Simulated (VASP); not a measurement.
**AlP: single point with PBE+D3(BJ)**

The system is AlP, a slab with vacuum.

```
Al P
1.0
     3.92631    0.00000    0.00000
    -1.96315    3.40028    0.00000
     0.00000    0.00000   17.51750
Al P
2 2
Direct
  0.33333 0.66667 0.25739
  0.50000 0.00000 0.47767
  0.66667 0.33333 0.25689
  0.83333 0.66667 0.47717
```

This cell differs from its parent crystal: layers slid over each other.

```
Program             : VASP 6.6.1
Task                : single point
Functional          : PBE
Dispersion          : D3(BJ)
Potentials or basis : VASP PAW PBE potentials, release 64 (Al, P)
Cutoff              : 400 eV
k mesh              : 9 × 9 × 1
Occupations         : gaussian, width 0.05 eV
Spin                : no spin polarisation
```

* Largest force: 0.215 eV/Å
* Band gap on the k mesh: 1.75 eV (least direct gap 1.82 eV)
* Dispersion energy per atom: -0.176 eV

Forces on the atoms (eV/Å):
```
Al   0.000  0.058  0.057
Al   0.000  0.004 -0.088
P    0.000 -0.212 -0.035
P    0.000  0.150  0.065
```

Levels at points of the mesh, in eV from the valence-band top:
| k point | band 5 | band 6 | band 7 | band 8 | band 9 | band 10 | band 11 | band 12 |
| --- | --- | --- | --- | --- | --- | --- | --- | --- |
| (0.00, 0.00, 0.00) | -1.28 | -1.27 | -1.16 | -1.16 | 1.90 | 2.48 | 4.21 | 4.22 |

Run time: 93 s on 1 thread of Intel(R) Xeon(R) Platinum 8124M CPU @ 3.00GHz (Skylake/Cascade Lake), on a shared host, peak memory 0.31 GiB.

Caveat: the cell differs from its parent crystal (layers slid over each other).
